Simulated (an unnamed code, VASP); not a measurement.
## One calculation of Hf, two programs

```
CELL_PARAMETERS angstrom
1.60240 2.77545 0.00000
0.00000 0.00000 5.06837
4.80721 -2.77545 0.00000
ATOMIC_POSITIONS crystal
Hf 0.50000 0.25000 0.83333
Hf 0.00000 0.25000 0.33333
Hf 0.50000 0.75000 0.16667
Hf 0.00000 0.75000 0.66667
```

Alike in both runs: task relaxation of cell and atoms; functional PBE; k mesh 14 × 10 × 8; occupations gaussian, width 0.1 eV; no spin polarisation.

|  | VASP | unnamed code |
| --- | --- | --- |
| version | VASP 6.6.1 | unnamed code |
| potentials or method | VASP PAW PBE potentials, release 64 (Hf_pv) | scalar-relativistic, plane waves, PAW |
| plane-wave cutoff (eV) | 600 | 420 |
| valence electrons in the cell | 40 | 104 |

|  | VASP | unnamed code | unnamed code less VASP |
| --- | --- | --- | --- |
| gap on the k mesh at the Fermi level, each at its own relaxed structure (eV) | none | none | - |
| relaxed volume (Å³/atom) | 22.44 | 22.54 | +0.102 |
| relaxed length of the cell vector where the two differ most in proportion (Å) | 5.059 | 5.068 | +0.0094 |

A gap of «none» marks a metal or a gap that the smearing closes. VASP's potentials hold 40 valence electrons a cell and the unnamed code's 104, so a difference there can come from the potentials and not from the codes.

Neither program's run includes spin-orbit coupling. Noted on VASP's run: too few bands were computed for a metal, which touches its energy and stress.

How long it took:

- unnamed code: 125 s of wall time on 1 thread of an Intel Xeon Platinum 8375C (Ice Lake), started by `dft run input.yaml --threads 1 --pin off --max-ram 2560MiB --backend cpu --events-out ev --progress --plain --runs-dir out`.

Each run was timed once on a host shared with other jobs, which can slow it. The unnamed code's time covers its whole relaxation, of 2 steps. The unnamed code was a development build. These times show the scale of the cost.
